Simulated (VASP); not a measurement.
Write the native input for VASP 6.6.1 that does the following.

```yaml
Task: single point
Functional: PBE
Potentials_or_basis: VASP PAW PBE potentials, release 64 (Ta_pv, S)
Cutoff: 400 eV
k_mesh: 8 × 8 × 1, shifted
Occupations: gaussian, width 0.1 eV
Spin: no spin polarisation
Dipole_correction: yes
Further_INCAR_settings: ALGO = Normal; EDIFF = 1e-06; NBANDS = 33; NELMDL = -8
```

The structure of Ta4S lies in POSCAR:

```
Ta4S
1.0
    3.3189671341      0.0000000000      0.0000000000
    0.0000000000      3.3189671341      0.0000000000
    0.0000000000      0.0000000000     20.2996559613
Ta S
4 1
Direct
    0.5000000000      0.5000000000      0.1970476745
    0.0000000000      0.0000000000      0.2787970189
    0.5000000000      0.5000000000      0.3599139055
    0.0000000000      0.0000000000      0.4334879359
    0.3750000000      0.3750000000      0.5025284374
```

These files were run (other wordings do the same):

INCAR

```
SYSTEM = Ta4S
ALGO     = Normal         ! electronic algorithm
DIPOL    = 0.5 0.5 0.354
EDIFF    = 1E-6           ! SCF threshold, eV
ENCUT    = 400            ! plane-wave cutoff, eV
GGA      = PE             ! functional
GGA_COMPAT= .False.      
IDIPOL   = 3            
ISIF     = 2              ! what is computed and relaxed
ISMEAR   = 0              ! smearing method
LASPH    = .True.         ! aspherical terms in the spheres
LCHARG   = .False.        ! write CHGCAR
LDIPOL   = .True.       
LREAL    = .False.        ! projectors in reciprocal space
LWAVE    = .False.        ! write WAVECAR
NBANDS   = 33             ! bands
NELM     = 120            ! most SCF steps
NELMDL   = -8           
PREC     = Accurate       ! precision mode
SIGMA    = 0.1            ! smearing width, eV
```

KPOINTS

```
Automatic mesh
0
Gamma
  8 8 1
  0.5 0.5 0
```

Potentials or basis: VASP PAW PBE potentials, release 64 (Ta_pv, S).

Command:

```bash
$ cat potpaw_PBE.64/Ta_pv/POTCAR potpaw_PBE.64/S/POTCAR > POTCAR
$ mpirun -np 1 vasp_std > vasp.out
```

It gave:

```
Largest force          : 2.855 eV/Å
Band gap on the k mesh : zero (bands 25 and 26 overlap by 0.40 eV)
```

Caveat: spin-orbit coupling is left out, which moves the levels of the heavy elements.

Wall time 4.4 min on 1 thread of Intel(R) Xeon(R) Processor (Emerald Rapids), on a shared host, peak memory 0.3 GiB.
